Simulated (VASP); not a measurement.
Te2Mo: vibrations by perturbation theory with LDA

Te2Mo:

```
CELL_PARAMETERS angstrom
3.49028 0.00000 0.00000
-1.74514 3.02267 0.00000
0.00000 0.00000 13.84399
ATOMIC_POSITIONS crystal
Te 0.33333 0.66667 0.62064
Te 0.66667 0.33333 0.12064
Te 0.33333 0.66667 0.87936
Te 0.66667 0.33333 0.37936
Mo 0.33333 0.66667 0.25000
Mo 0.66667 0.33333 0.75000
```

| Item | Value |
| --- | --- |
| Program | VASP 6.6.1 |
| Task | vibrations by perturbation theory |
| Functional | LDA |
| Potentials or basis | VASP PAW LDA potentials, release 64 (Te, Mo_sv) |
| Cutoff | 520 eV |
| k mesh | 6 × 6 × 2 |
| Occupations | gaussian, width 0.01 eV |
| Spin | no spin polarisation |
| Dipole correction | no |
| Further INCAR settings | ALGO = Normal; EDIFF = 1e-08; NBANDS = 35; IBRION = 8; NSW = 1 |

```yaml
Highest_phonon_frequency_at_Γ_LO-TO_splitting_left_out: 296 cm⁻¹
```

Phonon frequencies in cm⁻¹ (negative: imaginary):
```tsv
q point	frequencies
(0.000, 0.000, 0.000)	0 0 0 27 27 34 119 119 121 121 175 178 239 239 239 239 290 296
```

Wall time 25 min on 1 thread of Intel(R) Xeon(R) Processor (Emerald Rapids) (shared host), peak memory 0.58 GiB.
